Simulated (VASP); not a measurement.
# Si12N16O (a cell with a defect) in VASP: a series of runs

The runs below take Si12N16O (a cell with a defect) through relaxation of the atoms, with PBE.

All numbers are computed with VASP 6.6.1; they aren't measurements. Logs are shortened: lines on timing, memory, paths and dates and some standing lists are left out, and cuts for length are marked.

## (1) The cell of the first run

The cell holds a defect, 29 atoms: a = 7.663 Å, b = 7.663 Å, c = 5.852 Å, α = 90.00°, β = 90.00°, γ = 120.00°.

## (2) Relaxation of the atoms, PBE

INCAR

```
PREC = Accurate ; ENCUT = 520
EDIFF = 1E-6 ; ISMEAR = -1
SIGMA = 0.01 ; LREAL = Auto
LASPH = True ; NELM = 80
ALGO = Normal ; ISIF = 2
LWAVE = False ; LCHARG = False
GGA = PE ; IBRION = 2
NSW = 90 ; EDIFFG = -0.02
NELECT = 136.0
```

KPOINTS

```
Automatic mesh
0
Gamma
  1 1 1
  0.25 0.25 0.25
```

POSCAR

```
Si12N16O
1.0
    7.6633883300      0.0000000000      0.0000000000
   -3.8316941700      6.6366889800      0.0000000000
    0.0000000000      0.0000000000      5.8522780000
Si N O
12 16 1
Direct
    0.2310993400      0.8249884700      0.3750000000
    0.4061108600      0.2310993400      0.1250000000
    0.8249884700      0.5938891400      0.1250000000
    0.1750115300      0.4061108600      0.3750000000
    0.5938891400      0.7689006600      0.3750000000
    0.7689006600      0.1750115300      0.1250000000
    0.2310993400      0.8249884700      0.8750000000
    0.4061108600      0.2310993400      0.6250000000
    0.8249884700      0.5938891400      0.6250000000
    0.1750115300      0.4061108600      0.8750000000
    0.5938891400      0.7689006600      0.8750000000
    0.7689006600      0.1750115300      0.6250000000
    0.3333333300      0.6666666700      0.3750000000
    0.6666666700      0.3333333300      0.1250000000
    0.9691753800      0.6699950300      0.3750000000
    0.2991803500      0.9691753800      0.1250000000
    0.6699950300      0.7008196500      0.1250000000
    0.3300049700      0.2991803500      0.3750000000
    0.0308246200      0.3300049700      0.1250000000
    0.7008196500      0.0308246200      0.3750000000
    0.3333333300      0.6666666700      0.8750000000
    0.6666666700      0.3333333300      0.6250000000
    0.9691753800      0.6699950300      0.8750000000
    0.2991803500      0.9691753800      0.6250000000
    0.6699950300      0.7008196500      0.6250000000
    0.3300049700      0.2991803500      0.8750000000
    0.0308246200      0.3300049700      0.6250000000
    0.7008196500      0.0308246200      0.8750000000
    0.0000000000      0.0000000000      0.0000000000
```

Potentials or basis: VASP PAW PBE potentials, release 64 (Si, N, O).

Launch:

```bash
cat potpaw_PBE.64/Si/POTCAR potpaw_PBE.64/N/POTCAR potpaw_PBE.64/O/POTCAR > POTCAR
mpirun -np 1 vasp_std > vasp.out
```

OUTCAR:

```text
PREC = Accurate
   ENCUT = 520
   EDIFF = 1E-6
   ISMEAR = -1
   LREAL = Auto
   LASPH = True
   NELM = 80
   ISIF = 2
   GGA = PE
   IBRION = 2
   NSW = 90
   EDIFFG = -0.02
   NELECT = 136.0

 ion  position               nearest neighbor table
   1  0.231  0.825  0.375-  13 1.74  15 1.75  16 1.75  24 1.75   7 2.93   7 2.93   5 3.02   4 3.02
                             9 3.07   3 3.07   2 3.07   8 3.07
   2  0.406  0.231  0.125-  14 1.74  16 1.75  18 1.75  26 1.75   8 2.93   8 2.93   6 3.02   3 3.02
                            10 3.07   4 3.07   7 3.07   1 3.07
   3  0.825  0.594  0.125-  14 1.74  17 1.75  15 1.75  23 1.75   9 2.93   9 2.93   2 3.02   6 3.02
                            11 3.07   5 3.07   7 3.07   1 3.07
   4  0.175  0.406  0.375-  13 1.74  18 1.75  19 1.75  27 1.75  10 2.93  10 2.93   5 3.02   1 3.02
                             2 3.07   8 3.07  12 3.07   6 3.07
   5  0.594  0.769  0.375-  13 1.74  20 1.75  17 1.75  25 1.75  11 2.93  11 2.93   1 3.02   4 3.02
                             3 3.07   9 3.07  12 3.07   6 3.07
   6  0.769  0.175  0.125-  14 1.74  19 1.75  20 1.75  28 1.75  12 2.93  12 2.93   2 3.02   3 3.02
                             4 3.07  10 3.07   5 3.07  11 3.07
   7  0.231  0.825  0.875-  21 1.74  23 1.75  16 1.75  24 1.75   1 2.93   1 2.93  11 3.02  10 3.02
                             9 3.07   3 3.07   2 3.07   8 3.07
   8  0.406  0.231  0.625-  22 1.74  24 1.75  18 1.75  26 1.75   2 2.93   2 2.93  12 3.02   9 3.02
                             4 3.07  10 3.07   1 3.07   7 3.07
   9  0.825  0.594  0.625-  22 1.74  25 1.75  23 1.75  15 1.75   3 2.93   3 2.93   8 3.02  12 3.02
[... 8 lines left out ...]
  14  0.667  0.333  0.125-   6 1.74   3 1.74   2 1.74
  15  0.969  0.670  0.375-   1 1.75   3 1.75   9 1.75
  16  0.299  0.969  0.125-   2 1.75   1 1.75   7 1.75
  17  0.670  0.701  0.125-   3 1.75   5 1.75  11 1.75
  18  0.330  0.299  0.375-   4 1.75   2 1.75   8 1.75
[... 8 lines left out ...]
  27  0.031  0.330  0.625-  12 1.75  10 1.75   4 1.75
  28  0.701  0.031  0.875-  11 1.75   6 1.75  12 1.75
  29  0.000  0.000  0.000-

  LATTYP: Found a hexagonal cell.
 ALAT       =     7.6633883300
 C/A-ratio  =     0.7636671597

  Lattice vectors:

 A1 = (   7.6633883300,   0.0000000000,   0.0000000000)
 A2 = (  -3.8316941700,   6.6366889800,   0.0000000000)
 A3 = (   0.0000000000,   0.0000000000,   5.8522780000)

Analysis of symmetry for initial positions (statically):
=====================================================================
 Subroutine PRICEL returns:
 Original cell was already a primitive cell.

 Routine SETGRP: Setting up the symmetry group for a
 hexagonal supercell.

 Subroutine GETGRP returns: Found  6 space group operations
 (whereof  6 operations were pure point group operations)
 out of a pool of 24 trial point group operations.

The static configuration has the point symmetry S_6 .

Analysis of symmetry for dynamics (positions and initial velocities):
=====================================================================
 Subroutine PRICEL returns:
 Original cell was already a primitive cell.

 Routine SETGRP: Setting up the symmetry group for a
 hexagonal supercell.

 Subroutine GETGRP returns: Found  6 space group operations
 (whereof  6 operations were pure point group operations)
 out of a pool of 24 trial point group operations.

The dynamic configuration has the point symmetry S_6 .

 Subroutine INISYM returns: Found  6 space group operations
 (whereof  6 operations are pure point group operations),
 and found     1 'primitive' translations

----------------------------------------------------------------------------------------

                                     Primitive cell

  volume of cell :     297.6441

  direct lattice vectors                    reciprocal lattice vectors
     7.663388330  0.000000000  0.000000000     0.130490582  0.075338772  0.000000000
    -3.831694170  6.636688980  0.000000000     0.000000000  0.150677545  0.000000000
     0.000000000  0.000000000  5.852278000     0.000000000  0.000000000  0.170873632

  length of vectors
     7.663388330  7.663388339  5.852278000     0.150677545  0.150677545  0.170873632

  position of ions in fractional coordinates (direct lattice)
     0.231099340  0.824988470  0.375000000
     0.406110860  0.231099340  0.125000000
     0.824988470  0.593889140  0.125000000
     0.175011530  0.406110860  0.375000000
     0.593889140  0.768900660  0.375000000
     0.768900660  0.175011530  0.125000000
[... 21 lines left out ...]
     0.700819650  0.030824620  0.875000000
     0.000000000  0.000000000  0.000000000

  ion indices of the primitive-cell ions
   primitive index   ion index
                 1           1
                 2           2
                 3           3
                 4           4
                 5           5
                 6           6
[... 21 lines left out ...]
                28          28
[... 60 lines left out ...]
   PSTRESS=    0.0 pullay stress
   NELECT =     136.0000    total number of electrons
   NUPDOWN=      -1.0000    fix difference up-down
   EMIN   =  10.00;   EMAX   =-10.00  energy-range for DOS
   EFERMI =   0.00;   METHOD = LEGACY
   ISMEAR =    -1;   SIGMA  =   0.01  broadening in eV -4-tet -1-fermi 0-gaus
   EFERMI_NEDOS =   21; number of points for ismear=-14 and -15
   IALGO  =     38    algorithm
   IMIX   =      4    mixing-type and parameters
     AMIX     =   0.40;   BMIX     =  1.00
     AMIX_MAG =   1.60;   BMIX_MAG =  1.00
  volume/ion in A,a.u.               =      10.26        69.26
  Fermi-wavevector in a.u.,A,eV,Ry     =   1.260923  2.382800 21.632283  1.589928
  Thomas-Fermi vector in A             =   2.394409
   LORBIT       =      0    0 simple, 1 ext, 2 COOP (PROOUT), +10 PAW based schemes
   GGA     = PE    functional components
   LHFCALC =     F    Hartree Fock is set to
   AEXX    =    0.0000 exact exchange contribution
   IVDW    =     0    specifies the selected vdW correction
   LEPSILON=     F    determine dielectric tensor
   LRPA    =     F    only Hartree local field effects (RPA)
 conjugate gradient relaxation of ions
 non-spin polarized calculation
  energy-cutoff  :      520.00
  volume of cell :      297.64
 maximum number of plane-waves:      8005
 NGX is ok and might be reduce to    60
   NGX = 29   NGY = 29   NGZ = 21

--------------------------------------- Ionic step        1  -------------------------------------------

 number of electron     135.9999985 magnetization

 Free energy of the ion-electron system (eV)
  ---------------------------------------------------
  ext. energy  EPLUGINS =         0.00000000
  ---------------------------------------------------
  free energy    TOTEN  =      -213.13790310 eV

  energy without entropy =     -213.13790310  energy(sigma->0) =     -213.13790310

 E-fermi :  10.3858     XC(G=0): -11.0662

 val. band max:       10.1238449987   @ k =   0.2500   0.2500   0.2500
 cond. band min:      11.1882199521   @ k =  -0.2500   0.5000   0.2500
 fundamental gap:      1.0643749534
 Fermi energy:        10.3858324487

 k-point     1 :       0.2500    0.2500    0.2500
  band No.  band energies     occupation
      1     -11.0863      2.00000
      2     -10.6361      2.00000
      3     -10.4494      2.00000
      4      -9.8656      2.00000
      5      -9.5587      2.00000
      6      -9.4895      2.00000
[... 155 lines left out ...]
     79      12.6998      0.00000
     80      12.9544      0.00000
 [bands above 80 left out]

------------------------ aborting loop because EDIFF is reached ----------------------------------------

  FORCE on cell =-STRESS in cart. coord.  units (eV):
  Direction    XX          YY          ZZ          XY          YZ          ZX
  --------------------------------------------------------------------------------------
  -------------------------------------------------------------------------------------
  Total       23.9071086     23.9071086     19.9824559     -0.0000002     -0.0000000      0.0000000
  in kB      128.6886928    128.6886930    107.5628248     -0.0000011     -0.0000000      0.0000000
  external PRESSURE =     121.6467369 kB  Pullay stress =       0.0000000 kB
[... 170 lines left out ...]
  FREE ENERGIE OF THE ION-ELECTRON SYSTEM (eV)
  ---------------------------------------------------
  free  energy   TOTEN  =      -214.1843570217 eV

  energy  without entropy=     -214.1843570217  energy(sigma->0) =     -214.18435702

[... ionic steps 4 to 13 ...]

--------------------------------------- Ionic step       14  -------------------------------------------

 number of electron     136.0000002 magnetization

------------------------ aborting loop because EDIFF is reached ----------------------------------------
[... 121 lines left out ...]
--------------------------------------- Ionic step       16  -------------------------------------------

 number of electron     136.0000002 magnetization

 Free energy of the ion-electron system (eV)
  ---------------------------------------------------
  ext. energy  EPLUGINS =         0.00000000
  ---------------------------------------------------
  free energy    TOTEN  =      -214.71895334 eV

  energy without entropy =     -214.71895334  energy(sigma->0) =     -214.71895334

 E-fermi :   9.0916     XC(G=0): -11.0705

 val. band max:        8.8453159699   @ k =   0.2500   0.2500   0.2500
 cond. band min:      11.3134108778   @ k =   0.2500   0.2500   0.2500
 fundamental gap:      2.4680949079
 Fermi energy:         9.0915758717

 k-point     1 :       0.2500    0.2500    0.2500
  band No.  band energies     occupation
      1     -11.0164      2.00000
      2     -10.5640      2.00000
      3     -10.4449      2.00000
      4      -9.7419      2.00000
      5      -9.4133      2.00000
      6      -9.3646      2.00000
[... 155 lines left out ...]
     79      12.8065      0.00000
     80      13.0973      0.00000
 [bands above 80 left out]

------------------------ aborting loop because EDIFF is reached ----------------------------------------

  FORCE on cell =-STRESS in cart. coord.  units (eV):
  Direction    XX          YY          ZZ          XY          YZ          ZX
  --------------------------------------------------------------------------------------
  -------------------------------------------------------------------------------------
  Total       17.5967394     17.5967395     22.0827947     -0.0000002     -0.0000000     -0.0000000
  in kB       94.7208394     94.7208397    118.8686610     -0.0000012     -0.0000000     -0.0000000
  external PRESSURE =     102.7701134 kB  Pullay stress =       0.0000000 kB
[... 44 lines left out ...]
  FREE ENERGIE OF THE ION-ELECTRON SYSTEM (eV)
  ---------------------------------------------------
  free  energy   TOTEN  =      -214.7189533367 eV

  energy  without entropy=     -214.7189533367  energy(sigma->0) =     -214.71895334

 reached required accuracy - stopping structural energy minimisation
```

Run time: 36 min. Hardware: 1 thread of Intel Xeon 8259CL, shared host; peak memory 0.47 GiB.

What came out:

| Item | Value |
| --- | --- |
| Free energy | -214.7190 eV |
| Energy gained by relaxing | 54.5 meV/atom |
| Ionic steps | 16 |
| Largest force after relaxing | 0.017 eV/Å |

Forces on the atoms (eV/Å):
```
Si   0.008  0.004 -0.003
Si  -0.005 -0.001 -0.016
Si   0.002  0.005 -0.016
Si  -0.008  0.005 -0.003
Si  -0.001 -0.009 -0.003
Si   0.004 -0.004 -0.016
Si  -0.004  0.004  0.016
Si   0.001  0.009  0.003
Si   0.008 -0.005  0.003
Si  -0.002 -0.005  0.016
Si   0.005  0.001  0.016
Si  -0.008 -0.004  0.003
N    0.000  0.000  0.013
N    0.000  0.000 -0.017
N   -0.002 -0.016 -0.006
N    0.001 -0.001  0.003
N   -0.001  0.000  0.003
N    0.014  0.006 -0.006
N    0.000  0.001  0.003
N   -0.013  0.009 -0.006
N    0.000  0.000  0.017
N    0.000  0.000 -0.013
N    0.000 -0.001 -0.003
N    0.013 -0.009  0.006
N   -0.014 -0.006  0.006
N    0.001  0.000 -0.003
N    0.002  0.016  0.006
N   -0.001  0.001 -0.003
O    0.000  0.000  0.000
```

Step by step:
```csv
step,energy change (eV),largest force (eV/Å),pressure (GPa)
1,0.0000,2.2710,12.16
2,-0.7227,2.5099,11.87
3,-1.0465,1.2192,11.69
4,-1.3997,0.8449,10.77
5,-1.4156,0.7192,10.89
6,-1.5365,0.3397,10.54
7,-1.5375,0.3235,10.56
8,-1.5704,0.1708,10.36
9,-1.5704,0.1648,10.36
10,-1.5762,0.1132,10.30
11,-1.5765,0.0776,10.31
12,-1.5794,0.0488,10.29
13,-1.5801,0.0584,10.28
14,-1.5805,0.0513,10.28
15,-1.5808,0.0337,10.28
16,-1.5811,0.0174,10.28
```

Final structure:
```
Si N O
1.0
     7.66339    0.00000    0.00000
    -3.83169    6.63669    0.00000
     0.00000    0.00000    5.85228
Si N O
12 16 1
Cartesian
  -1.3788 5.4848 2.2072
  2.1889 1.4962 0.7051
  4.0330 3.9930 0.7051
  -0.2289 2.7002 2.2072
  1.6077 5.0884 2.2072
  5.2732 1.1475 0.7051
  -1.4415 5.4892 5.1472
  2.2240 1.5483 3.6450
  4.0606 3.9365 3.6450
  -0.2013 2.6437 5.1472
  1.6428 5.1405 5.1472
  5.2105 1.1518 3.6450
  0.0000 4.4245 2.2494
  3.8317 2.2122 0.7379
  4.8633 4.4652 2.1903
  -1.2475 6.4232 0.7666
  2.3547 4.5054 0.7666
  1.3648 1.9791 2.1903
  -1.1073 2.3447 0.7666
  5.2670 0.1924 2.1903
  0.0000 4.4245 5.1144
  3.8317 2.2122 3.6029
  4.9390 4.2920 5.0856
  -1.4353 6.4443 3.6620
  2.4669 4.6575 3.6620
  1.4770 2.1313 5.0856
  -1.0316 2.1715 3.6620
  5.0792 0.2134 5.0856
  0.0000 0.0000 0.0000
```

Levels at points of the mesh, in eV from the Fermi level:
```csv
k point,band 66,band 67,band 68,band 69,band 70,band 71
"(0.25, 0.25, 0.25)",-0.34,-0.33,-0.25,2.22,2.43,2.69
```

Caveat: the cell carries a net charge on a neutralising background, which shifts energy and pressure; the cell is charged against a uniform background, so pressure and absolute levels hang on convention.

## (3) Relaxation of the atoms, PBE

INCAR

```
SYSTEM = Si12N16O
ALGO = Normal
EDIFF = 1E-6
EDIFFG = -0.02
ENCUT = 520
GGA = PE
IBRION = 2
ISIF = 2
ISMEAR = -1
LASPH = .TRUE.
LCHARG = .FALSE.
LREAL = Auto
LWAVE = .FALSE.
NELM = 60
NSW = 90
PREC = Accurate
SIGMA = 0.01
```

KPOINTS is that of step 2.

POSCAR is that of step 2.

Potentials or basis: VASP PAW PBE potentials, release 64 (Si, N, O).

Launch:

```bash
cat potpaw_PBE.64/Si/POTCAR potpaw_PBE.64/N/POTCAR potpaw_PBE.64/O/POTCAR > POTCAR
mpirun -np 1 vasp_std > vasp.out
```

It took 29 min on 1 thread of Intel Xeon 8259CL, shared host; peak memory 0.47 GiB.

Results (log left out):

```yaml
Free_energy: -230.4021 eV
Energy_gained_by_relaxing: 4.8 meV/atom
Ionic_steps: 13
Pressure_after_relaxing: 0.2 GPa
Largest_force_after_relaxing: 0.014 eV/Å
Band_gap_on_the_k_mesh: 0.04 eV
```

Forces in eV/Å, atoms in the order of the input:
```
Si   0.005  0.006  0.001
Si   0.001  0.002  0.001
Si   0.001 -0.002  0.001
Si  -0.008  0.001  0.001
Si   0.003 -0.007  0.001
Si  -0.002  0.000  0.001
Si   0.002  0.000 -0.001
Si  -0.003  0.007 -0.001
Si   0.008 -0.001 -0.001
Si  -0.001  0.002 -0.001
Si  -0.001 -0.002 -0.001
Si  -0.005 -0.006 -0.001
N    0.000  0.000  0.000
N    0.000  0.000 -0.007
N    0.010 -0.009  0.000
N   -0.001  0.014  0.001
N    0.012 -0.006  0.001
N    0.003  0.013  0.000
N   -0.011 -0.007  0.001
N   -0.013 -0.004  0.000
N    0.000  0.000  0.007
N    0.000  0.000  0.000
N    0.011  0.007 -0.001
N    0.013  0.004  0.000
N   -0.003 -0.013  0.000
N   -0.012  0.006 -0.001
N   -0.010  0.009  0.000
N    0.001 -0.014 -0.001
O    0.000  0.000  0.000
```

Stress tensor (GPa, compression positive):
```
 0.28  0.00  0.00
 0.00  0.28  0.00
 0.00  0.00 -0.08
```

The path:
```csv
step,energy change (eV),largest force (eV/Å),pressure (GPa)
1,0.0000,0.6858,0.65
2,-0.0756,0.5687,0.44
3,-0.0814,0.3595,0.48
4,-0.1257,0.1796,0.29
5,-0.1259,0.1578,0.30
6,-0.1347,0.1106,0.25
7,-0.1351,0.0800,0.26
8,-0.1380,0.0436,0.21
9,-0.1380,0.0437,0.21
10,-0.1389,0.0299,0.19
11,-0.1392,0.0371,0.17
12,-0.1395,0.0294,0.15
13,-0.1396,0.0137,0.16
```

Final structure:
```
CELL_PARAMETERS angstrom
7.66339 0.00000 0.00000
-3.83169 6.63669 0.00000
0.00000 0.00000 5.85228
ATOMIC_POSITIONS crystal
Si 0.23206 0.82551 0.37612
Si 0.40549 0.23157 0.12520
Si 0.82609 0.59451 0.12520
Si 0.17449 0.40655 0.37612
Si 0.59345 0.76794 0.37612
Si 0.76843 0.17391 0.12520
Si 0.23157 0.82609 0.87480
Si 0.40655 0.23206 0.62387
Si 0.82551 0.59345 0.62387
Si 0.17391 0.40549 0.87480
Si 0.59451 0.76843 0.87480
Si 0.76794 0.17449 0.62387
N 0.33333 0.66667 0.37708
N 0.66667 0.33333 0.12638
N 0.97033 0.67056 0.37480
N 0.30789 0.96967 0.12554
N 0.66178 0.69211 0.12554
N 0.32944 0.29977 0.37480
N 0.03033 0.33822 0.12554
N 0.70023 0.02967 0.37480
N 0.33333 0.66667 0.87362
N 0.66667 0.33333 0.62292
N 0.96967 0.66178 0.87446
N 0.29977 0.97033 0.62520
N 0.67056 0.70023 0.62520
N 0.33822 0.30789 0.87446
N 0.02967 0.32944 0.62520
N 0.69211 0.03033 0.87446
O 0.00000 0.00000 0.00000
```

Levels at points of the mesh, in eV from the valence-band top:
```tsv
k point	band 64	band 65	band 66	band 67	band 68	band 69	band 70	band 71
(0.25, 0.25, 0.25)	-0.86	-0.65	-0.11	0.00	0.09	4.68	4.95	5.17
```
